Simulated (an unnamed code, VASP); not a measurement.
## Al4N5: VASP beside the unnamed code

INCAR

```
  PREC = Accurate
  ENCUT = 520
  EDIFF = 1E-7
  ISMEAR = 0
  SIGMA = 0.05
  LREAL = Auto
  LASPH = T
  NELM = 80
  ALGO = Normal
  ISIF = 2
  LWAVE = F
  LCHARG = F
  LDIPOL = T
  IDIPOL = 3
  DIPOL = 0.5 0.5 0.291
  GGA = PE
  IVDW = 12
  NBANDS = 52
```

Contents of KPOINTS:

```
Automatic mesh
0
Gamma
  5 6 1
```

The input POSCAR:

```
Al4N5
1.0
    6.2178777932      0.0000000000      0.0000000000
    0.0000000000      4.9778062151      0.0000000000
    0.0000000000      0.0000000000     22.0612415661
Al N
8 10
Direct
    0.0000000000      0.9984444684      0.1813134582
    0.5000000000      0.9984444684      0.1813134582
    0.2500000000      0.4984444684      0.2219944576
    0.7500000000      0.4984444684      0.2219944576
    0.2500000000      0.9927115344      0.3083994001
    0.7500000000      0.9927115344      0.3083994001
    0.0000000000      0.4640676885      0.3340308200
    0.5000000000      0.4640676885      0.3340308200
    0.0000000000      0.6165555316      0.1813134582
    0.5000000000      0.6165555316      0.1813134582
    0.2500000000      0.1165555316      0.2219944576
    0.7500000000      0.1165555316      0.2219944576
    0.2500000000      0.6144481599      0.3071137031
    0.7500000000      0.6144481599      0.3071137031
    0.0000000000      0.1109285761      0.3427387141
    0.5000000000      0.1109285761      0.3427387141
    0.1250000000      0.3609285761      0.4968551536
    0.1250000000      0.3609285761      0.5467163546
```

Input for the unnamed code:

```yaml
crystal:
  lattice:
    - [6.2178777932, 0.0, 0.0]
    - [0.0, 4.9778062151, 0.0]
    - [0.0, 0.0, 22.0612415661]
  atoms:
    - { symbol: Al, position: [0.0, 0.9984444684, 0.1813134582] }
    - { symbol: Al, position: [0.5, 0.9984444684, 0.1813134582] }
    - { symbol: "N", position: [0.0, 0.6165555316, 0.1813134582] }
    - { symbol: "N", position: [0.5, 0.6165555316, 0.1813134582] }
    - { symbol: Al, position: [0.25, 0.4984444684, 0.2219944576] }
    - { symbol: Al, position: [0.75, 0.4984444684, 0.2219944576] }
    - { symbol: "N", position: [0.25, 0.1165555316, 0.2219944576] }
    - { symbol: "N", position: [0.75, 0.1165555316, 0.2219944576] }
    - { symbol: Al, position: [0.25, 0.9927115344, 0.3083994001] }
    - { symbol: Al, position: [0.75, 0.9927115344, 0.3083994001] }
    - { symbol: "N", position: [0.25, 0.6144481599, 0.3071137031] }
    - { symbol: "N", position: [0.75, 0.6144481599, 0.3071137031] }
    - { symbol: Al, position: [0.0, 0.4640676885, 0.33403082] }
    - { symbol: Al, position: [0.5, 0.4640676885, 0.33403082] }
    - { symbol: "N", position: [0.0, 0.1109285761, 0.3427387141] }
    - { symbol: "N", position: [0.5, 0.1109285761, 0.3427387141] }
    - { symbol: "N", position: [0.125, 0.3609285761, 0.4968551536] }
    - { symbol: "N", position: [0.125, 0.3609285761, 0.5467163546] }
basis:
  ecutwfc: 420
kpoints:
  mp_grid: { grid: [5, 6, 1] }
hamiltonian:
  xc: pbe
  pseudopotentials: { kind: paw, paw: { folder: soft_1 } }
  dispersion: d3bj
scf:
  occupations: { method: gaussian, width: 0.05 }
output:
  forces: true
  eigenvalues: true
efield:
  axis: 3
  dipole_correction: true
  ramp_width: 0.04
```

Alike in both runs: task single point; functional PBE; dispersion D3(BJ); k mesh 5 × 6 × 1; occupations gaussian, width 0.05 eV; no spin polarisation.

|  | VASP | unnamed code |
| --- | --- | --- |
| version | VASP 6.6.1 | unnamed code |
| potentials or method | VASP PAW PBE potentials, release 64 (Al, N) | scalar-relativistic, plane waves, PAW |
| plane-wave cutoff (eV) | 520 | 420 |
| valence electrons in the cell | 74 | 74 |

VASP gave:

```
gap on the k mesh at the Fermi level (eV) : 1.44
least direct gap on the mesh (eV)         : 1.45
rms of the force components (eV/Å)        : 0.816
```

Question: Which values does the unnamed code return?

Answer: gap on the k mesh at the Fermi level (eV): 1.45; least direct gap on the mesh (eV): 1.46; rms of the force components (eV/Å): 0.710.

Noted on VASP's run: the standard files for N, O and F lose accuracy on very short bonds.

Run times:

|  | VASP | unnamed code |
| --- | --- | --- |
| wall time | not given | 176 s |
| run on | 1 core | 1 thread |
| processor | Intel Xeon Platinum 8375C (Ice Lake) | Arm Neoverse N1 |
| launch command | `mpirun -np 1 vasp_std > vasp.out` | `dft run input.yaml --threads 1 --pin off --max-ram 3072MiB --backend cpu --events-out ev --progress --plain --runs-dir out` |

Each run was timed once on a shared host, so it is rough. A time includes anything else that the run computed. The unnamed code was a development build. These times show the scale of the cost.
